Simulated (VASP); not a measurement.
# Be2N (Fm-3m) in VASP: further runs

Runs on Be2N. Level: PBE. Tasks: single point, relaxation of cell and atoms.

Everything below comes from runs of VASP 6.6.1. Logs are shortened: lines on timing, memory, paths and dates and some standing lists are left out, and cuts for length are marked.

**1. The cell of the first run**

Symmetry: Fm-3m, No. 225, cubic system. Conventional cell: a = 4.413 Å, b = 4.413 Å, c = 4.413 Å, α = 90.00°, β = 90.00°, γ = 90.00°. Within 2.5 Å of Be (site symmetry -43m) lie 4 N at 1.91 Å and 6 Be at 2.21 Å. N (site symmetry m-3m) has 8 Be at 1.91 Å within 2.5 Å.

The cell was generated, and may not be a known phase.

**2. Single point, PBE**

File INCAR:

```
PREC = Accurate ; ENCUT = 600
EDIFF = 1E-6 ; ISMEAR = 0
SIGMA = 0.1 ; LREAL = False
LASPH = True ; NELM = 120
ALGO = Normal ; ISIF = 2
LWAVE = False ; LCHARG = False
GGA = PE ; NBANDS = 12
GGA_COMPAT = False
```

File KPOINTS:

```
Automatic mesh
0
Gamma
  18 18 18
```

File POSCAR:

```
Be2N
1.0
    0.0000000000      2.2065547053      2.2065547053
    2.2065547053      0.0000000000      2.2065547053
    2.2065547053      2.2065547053      0.0000000000
Be N
2 1
Direct
    0.7500000000      0.7500000000      0.7500000000
    0.2500000000      0.2500000000      0.2500000000
    0.5000000000      0.5000000000      0.5000000000
```

Potentials or basis: VASP PAW PBE potentials, release 64 (Be, N).

Command:

```sh
$ cat potpaw_PBE.64/Be/POTCAR potpaw_PBE.64/N/POTCAR > POTCAR
$ mpirun -np 1 vasp_std > vasp.out
```

OUTCAR:

```text
PREC = Accurate
   ENCUT = 600
   EDIFF = 1E-6
   ISMEAR = 0
   LREAL = False
   LASPH = True
   NELM = 120
   ISIF = 2
   GGA = PE

 ion  position               nearest neighbor table
   1  0.750  0.750  0.750-   3 1.91   3 1.91   3 1.91   3 1.91   2 2.21   2 2.21   2 2.21   2 2.21
                             2 2.21   2 2.21
   2  0.250  0.250  0.250-   3 1.91   3 1.91   3 1.91   3 1.91   1 2.21   1 2.21   1 2.21   1 2.21
                             1 2.21   1 2.21
   3  0.500  0.500  0.500-   2 1.91   2 1.91   2 1.91   1 1.91   1 1.91   1 1.91   2 1.91   1 1.91

  LATTYP: Found a face centered cubic cell.
 ALAT       =     4.4131094106

  Lattice vectors:

 A1 = (   0.0000000000,   2.2065547053,   2.2065547053)
 A2 = (   2.2065547053,   0.0000000000,   2.2065547053)
 A3 = (   2.2065547053,   2.2065547053,   0.0000000000)

Analysis of symmetry for initial positions (statically):
=====================================================================
 Subroutine PRICEL returns:
 Original cell was already a primitive cell.

 Routine SETGRP: Setting up the symmetry group for a
 face centered cubic supercell.

 Subroutine GETGRP returns: Found 48 space group operations
 (whereof 48 operations were pure point group operations)
 out of a pool of 48 trial point group operations.

The static configuration has the point symmetry O_h .

Analysis of symmetry for dynamics (positions and initial velocities):
=====================================================================
 Subroutine PRICEL returns:
 Original cell was already a primitive cell.

 Routine SETGRP: Setting up the symmetry group for a
 face centered cubic supercell.

 Subroutine GETGRP returns: Found 48 space group operations
 (whereof 48 operations were pure point group operations)
 out of a pool of 48 trial point group operations.

The dynamic configuration has the point symmetry O_h .

 Subroutine INISYM returns: Found 48 space group operations
 (whereof 48 operations are pure point group operations),
 and found     1 'primitive' translations

----------------------------------------------------------------------------------------

                                     Primitive cell

  volume of cell :      21.4869

  direct lattice vectors                    reciprocal lattice vectors
     0.000000000  2.206554705  2.206554705    -0.226597600  0.226597600  0.226597600
     2.206554705  0.000000000  2.206554705     0.226597600 -0.226597600  0.226597600
     2.206554705  2.206554705  0.000000000     0.226597600  0.226597600 -0.226597600
[... 98 lines left out ...]
   NUPDOWN=      -1.0000    fix difference up-down
   EMIN   =  10.00;   EMAX   =-10.00  energy-range for DOS
   EFERMI =   0.00;   METHOD = LEGACY
   ISMEAR =     0;   SIGMA  =   0.10  broadening in eV -4-tet -1-fermi 0-gaus
   EFERMI_NEDOS =   21; number of points for ismear=-14 and -15
   IALGO  =     38    algorithm
   IMIX   =      4    mixing-type and parameters
     AMIX     =   0.40;   BMIX     =  1.00
     AMIX_MAG =   1.60;   BMIX_MAG =  1.00
  volume/ion in A,a.u.               =       7.16        48.33
  Fermi-wavevector in a.u.,A,eV,Ry     =   1.224892  2.314709 20.413627  1.500359
  Thomas-Fermi vector in A             =   2.359950
   LORBIT       =      0    0 simple, 1 ext, 2 COOP (PROOUT), +10 PAW based schemes
   GGA     = PE    functional components
   LHFCALC =     F    Hartree Fock is set to
   AEXX    =    0.0000 exact exchange contribution
   IVDW    =     0    specifies the selected vdW correction
   LEPSILON=     F    determine dielectric tensor
   LRPA    =     F    only Hartree local field effects (RPA)
 non-spin polarized calculation
 Gauss-broadening in eV      SIGMA  =   0.10
  energy-cutoff  :      600.00
  volume of cell :       21.49
 maximum number of plane-waves:       745
 NGX is ok and might be reduce to    28

 number of electron       9.0000000 magnetization

 Free energy of the ion-electron system (eV)
  ---------------------------------------------------
  ext. energy  EPLUGINS =         0.00000000
  ---------------------------------------------------
  free energy    TOTEN  =       -15.38369393 eV

  energy without entropy =      -15.37991560  energy(sigma->0) =      -15.38180477

 E-fermi :  10.2168     XC(G=0): -11.3415

 val. band max:       10.2089470419   @ k =  -0.3889   0.3889   0.1667
 cond. band min:      10.2310076800   @ k =   0.3333   0.2222   0.1111
 fundamental gap:      0.0220606382
 Fermi energy:        10.2167513262

 k-point     1 :       0.0000    0.0000    0.0000
  band No.  band energies     occupation
      1     -10.3010      2.00000
      2       4.6155      2.00000
      3       4.6155      2.00000
      4       4.6155      2.00000
      5       8.4762      2.00000
      6      11.2241      0.00000
      7      11.2241      0.00000
      8      11.2241      0.00000
      9      19.8787      0.00000
     10      19.8787      0.00000
     11      19.8787      0.00000
     12      23.6295      0.00000
[... 331 lines left out ...]
 k-point    24 :      -0.2222    0.0556    0.0000
  band No.  band energies     occupation
      1      -9.6248      2.00000
      2       1.0152      2.00000
      3       3.5908      2.00000
      4       4.1245      2.00000
      5      10.0041      1.99737
      6      12.2890      0.00000
      7      12.3322      0.00000
      8      12.9940      0.00000
      9      16.8955      0.00000
     10      18.7227      0.00000
     11      21.1193      0.00000
     12      25.3747      0.00000

 [... further k-points ...]

------------------------ aborting loop because EDIFF is reached ----------------------------------------

  FORCE on cell =-STRESS in cart. coord.  units (eV):
  Direction    XX          YY          ZZ          XY          YZ          ZX
  --------------------------------------------------------------------------------------
  -------------------------------------------------------------------------------------
  Total        0.0012146      0.0012146      0.0012146     -0.0000000      0.0000000      0.0000000
  in kB        0.0905658      0.0905658      0.0905658     -0.0000000      0.0000000      0.0000000
  external PRESSURE =       0.0905658 kB  Pullay stress =       0.0000000 kB

 VOLUME and BASIS-vectors are now :
 -----------------------------------------------------------------------------
  energy-cutoff  :      600.00
  volume of cell :       21.49
      direct lattice vectors                 reciprocal lattice vectors
     0.000000000  2.206554705  2.206554705    -0.226597600  0.226597600  0.226597600
     2.206554705  0.000000000  2.206554705     0.226597600 -0.226597600  0.226597600
     2.206554705  2.206554705  0.000000000     0.226597600  0.226597600 -0.226597600

 POSITION                                       TOTAL-FORCE (eV/Angst)
 -----------------------------------------------------------------------------------
      3.30983      3.30983      3.30983         0.000000      0.000000     -0.000000
      1.10328      1.10328      1.10328         0.000000     -0.000000      0.000000
      2.20655      2.20655      2.20655        -0.000000     -0.000000     -0.000000
 -----------------------------------------------------------------------------------
    total drift:                                0.000000      0.000000      0.000000

  FREE ENERGIE OF THE ION-ELECTRON SYSTEM (eV)
  ---------------------------------------------------
  free  energy   TOTEN  =       -15.3836939324 eV

  energy  without entropy=      -15.3799156015  energy(sigma->0) =      -15.38180477
```

It took 60 s on 1 thread of AMD EPYC (Zen 3), shared host; peak memory 0.16 GiB.

Results:

| Quantity | Value |
| --- | --- |
| Free energy | -15.3837 eV |
| Pressure | 0.0 GPa |
| Band gap on the k mesh | zero (an odd number of electrons rules out a gap without spin polarisation) |

Levels at points of the mesh, in eV from the Fermi level:
| k point | band 2 | band 3 | band 4 | band 5 | band 6 | band 7 | band 8 | band 9 |
| --- | --- | --- | --- | --- | --- | --- | --- | --- |
| (0.00, 0.00, 0.00) | -5.60 | -5.60 | -5.60 | -1.74 | 1.01 | 1.01 | 1.01 | 9.66 |
| (0.50, 0.00, 0.00) | -12.10 | -6.77 | -6.77 | 0.56 | 1.91 | 1.91 | 3.93 | 9.25 |
| (0.50, 0.50, 0.00) | -10.58 | -8.82 | -8.82 | -3.26 | 2.36 | 6.76 | 6.76 | 7.59 |

**3. Relaxation of cell and atoms, PBE**

File INCAR:

```
SYSTEM = Be2N
PREC     = Accurate       ! precision mode
ENCUT    = 600            ! plane-wave cutoff, eV
EDIFF    = 1E-7           ! SCF threshold, eV
ISMEAR   = 0              ! smearing method
SIGMA    = 0.1            ! smearing width, eV
LREAL    = .FALSE.        ! projectors in reciprocal space
LASPH    = .TRUE.         ! aspherical terms in the spheres
NELM     = 120            ! most SCF steps
ALGO     = Normal         ! electronic algorithm
ISIF     = 3              ! what is computed and relaxed
LWAVE    = .FALSE.        ! write WAVECAR
LCHARG   = .FALSE.        ! write CHGCAR
GGA      = PE             ! functional
IBRION   = 2              ! ionic algorithm
NSW      = 100            ! ionic steps
EDIFFG   = -0.01          ! ionic threshold
GGA_COMPAT= .FALSE.      
NELMIN   = 4
```

File KPOINTS:

```
regular mesh
0
G
  18 18 18
  0 0 0
```

File POSCAR:

```
Be2N
1.0
    0.0000000000      2.2053616475      2.2053616475
    2.2053616475      0.0000000000      2.2053616475
    2.2053616475      2.2053616475      0.0000000000
Be N
2 1
Direct
    0.7500000000      0.7500000000      0.7500000000
    0.2500000000      0.2500000000      0.2500000000
    0.5000000000      0.5000000000      0.5000000000
```

Potentials or basis: VASP PAW PBE potentials, release 64 (Be, N).

Command:

```sh
$ cat potpaw_PBE.64/Be/POTCAR potpaw_PBE.64/N/POTCAR > POTCAR
$ mpirun -np 1 vasp_std > vasp.out
```

It took 61 s on 1 thread of Intel Xeon 8481C, shared host; peak memory 0.18 GiB.

The run converged. Its results:

```
Free energy                           : -15.3837 eV
Relaxed volume                        : 7.16 Å³/atom
Relaxed cell                          : a = 3.121 Å, b = 3.121 Å, c = 3.121 Å, α = 60.00°, β = 60.00°, γ = 60.00°
Space group after relaxing (to 0.1 Å) : Fm-3m (No. 225)
Energy gained by relaxing             : 0.0 meV/atom
Ionic steps                           : 2
Pressure after relaxing               : 0.0 GPa
Band gap on the k mesh                : zero (an odd number of electrons rules out a gap without spin polarisation)
```

Final structure:
```cif
data_structure
_symmetry_space_group_name_H-M 'P 1'
_symmetry_Int_Tables_number 1
_cell_length_a 3.1207
_cell_length_b 3.1207
_cell_length_c 3.1207
_cell_angle_alpha 60.000
_cell_angle_beta 60.000
_cell_angle_gamma 60.000
_cell_volume 21.49
loop_
_atom_site_label
_atom_site_type_symbol
_atom_site_fract_x
_atom_site_fract_y
_atom_site_fract_z
_atom_site_occupancy
Be1 Be 0.75000 0.75000 0.75000 1
Be2 Be 0.25000 0.25000 0.25000 1
N1 N 0.50000 0.50000 0.50000 1
```

Levels at points of the mesh, in eV from the Fermi level:
```csv
k point,band 2,band 3,band 4,band 5,band 6,band 7,band 8
"(0.00, 0.00, 0.00)",-5.60,-5.60,-5.60,-1.74,1.01,1.01,1.01
"(0.50, 0.00, 0.00)",-12.09,-6.77,-6.77,0.56,1.91,1.91,3.93
"(0.50, 0.50, 0.00)",-10.58,-8.82,-8.82,-3.26,2.36,6.76,6.76
```

The gap in the log of VASP goes by the Fermi energy; the results here count the filled bands.